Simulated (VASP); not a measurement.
## CoPtO2: relaxation of the atoms with PBEsol

CoPtO2, a slab with vacuum:

```
O Co Pt
1.0
     2.81018    0.00000    0.00000
    -1.40509    2.43369    0.00000
     0.00000    0.00000   26.81154
O Co Pt
4 2 2
Direct
  0.00000 0.00000 0.31703
  0.66667 0.33333 0.38888
  0.66667 0.33333 0.53704
  0.33333 0.66667 0.60889
  0.33333 0.66667 0.35295
  0.00000 0.00000 0.57297
  0.66667 0.33333 0.46296
  0.33333 0.66667 0.68297
```

- Program: VASP 6.6.1
- Task: relaxation of the atoms
- Functional: PBEsol
- Potentials or basis: VASP PAW PBE potentials, release 64 (O, Co, Pt)
- Cutoff: 520 eV
- k mesh: 12 × 12 × 1
- Occupations: gaussian, width 0.1 eV
- Spin: no spin polarisation
- Dipole correction: yes
- Atoms held fixed (from 0): [0, 1, 4, 6]
- Further INCAR settings: ALGO = Fast; EDIFF = 1e-07; IBRION = 2; EDIFFG = -0.03; NSW = 90

```yaml
Energy_gained_by_relaxing: 3.9 meV/atom
Ionic_steps: 9
Band_gap_on_the_k_mesh: zero (bands 31 and 32 overlap by 0.93 eV)
```

Step by step:
```csv
step,energy change (eV),largest force on free atoms (eV/Å),pressure (GPa)
1,0.0000,0.7819,-1.33
2,-0.0189,0.3728,-1.65
3,-0.0192,0.2701,-1.61
4,-0.0237,0.1653,-1.81
5,-0.0237,0.2150,-1.84
6,-0.0260,0.1207,-1.98
7,-0.0264,0.2389,-2.06
8,-0.0285,0.1772,-2.18
9,-0.0311,0.0212,-2.51
```

Final structure:
```cif
data_structure
_symmetry_space_group_name_H-M 'P 1'
_symmetry_Int_Tables_number 1
_cell_length_a 2.8102
_cell_length_b 2.8102
_cell_length_c 26.8115
_cell_angle_alpha 90.000
_cell_angle_beta 90.000
_cell_angle_gamma 120.000
_cell_volume 183.37
loop_
_atom_site_label
_atom_site_type_symbol
_atom_site_fract_x
_atom_site_fract_y
_atom_site_fract_z
_atom_site_occupancy
O1 O 0.00000 0.00000 0.31703 1
O2 O 0.66667 0.33333 0.38888 1
O3 O 0.66667 0.33333 0.53746 1
O4 O 0.33333 0.66667 0.61003 1
Co1 Co 0.33333 0.66667 0.35295 1
Co2 Co 0.00000 0.00000 0.57409 1
Pt1 Pt 0.66667 0.33333 0.46296 1
Pt2 Pt 0.33333 0.66667 0.68691 1
```

Levels at points of the mesh, in eV from the Fermi level:
| k point | band 27 | band 28 | band 29 | band 30 | band 31 | band 32 | band 33 | band 34 | band 35 | band 36 |
| --- | --- | --- | --- | --- | --- | --- | --- | --- | --- | --- |
| (0.00, 0.00, 0.00) | -1.30 | -1.02 | -1.02 | -0.60 | -0.60 | -0.41 | -0.03 | 1.74 | 1.74 | 2.50 |
| (0.50, 0.00, 0.00) | -0.69 | -0.35 | -0.13 | -0.04 | 0.51 | 0.78 | 1.55 | 1.60 | 2.24 | 2.34 |

Wall time 61 min on 1 thread of Oxide Virtual Turin-like Processor, on a shared host, peak memory 0.39 GiB.

Caveat: the PAW data sets were made with another functional, which shifts forces and pressure a little; spin-orbit coupling is left out, which moves the levels of the heavy elements; the run has no spin polarisation; semilocal functionals often make such compounds metallic where correlation or magnetic order opens a gap, which also shifts bond lengths. With open d or f shells a metallic result of PBEsol can be an artefact of self-interaction; +U or a hybrid may open a gap.
